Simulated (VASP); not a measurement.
Runs of VASP 6.6.1 on Al. The structure is that of space group Fd-3m (No. 227), or close to it. The cells are those of the table. 

```tsv
task	level	potentials or basis	cell	gap on the mesh (eV)	pressure (GPa)
electric field gradients	PBE	VASP PAW PBE potentials, release 64 (Al)	a = 4.218 Å, angles 60.0°, 2 atoms	none	(a)
single point	PBE	VASP PAW PBE potentials, release 64 (Al)	a = 4.247 Å, angles 60.0°, 2 atoms	none	0.8
single point	LDA	VASP PAW LDA potentials, release 64 (Al)	a = 4.276 Å, angles 60.0°, 2 atoms	none	-1.8
single point	PBEsol	VASP PAW PBE potentials, release 64 (Al)	a = 4.276 Å, angles 60.0°, 2 atoms	none	(b)
electric field gradients	PBE	VASP PAW PBE potentials, release 64 (Al)	a = 4.332 Å, angles 60.0°, 2 atoms	none	-1.4
```

Alike in all rows: no spin polarisation; k mesh 9 × 9 × 9; cutoff (eV) 520; smearing fermi-dirac 0.08 eV.

Problem. Estimate the missing entries.

Solution. (a) 1.6; (b) -0.9.

Caveats: the PAW data sets were made with another functional, which shifts forces and pressure a little (some runs).

A gap of «none» marks levels without a gap at the run's occupations.

Run times: 5 timed runs behind this (inputs of 2 atoms) took 8.3 to 31 s of wall time each (median 23 s), on one MPI rank of AMD EPYC 7R13 or Intel Xeon Platinum 8488C (Sapphire Rapids). Of these: LDA single point, 8.3 s; PBEsol single point, 9.3 s; PBE single point, 23 s. This isn't a like-for-like benchmark. The hosts were shared with other jobs.
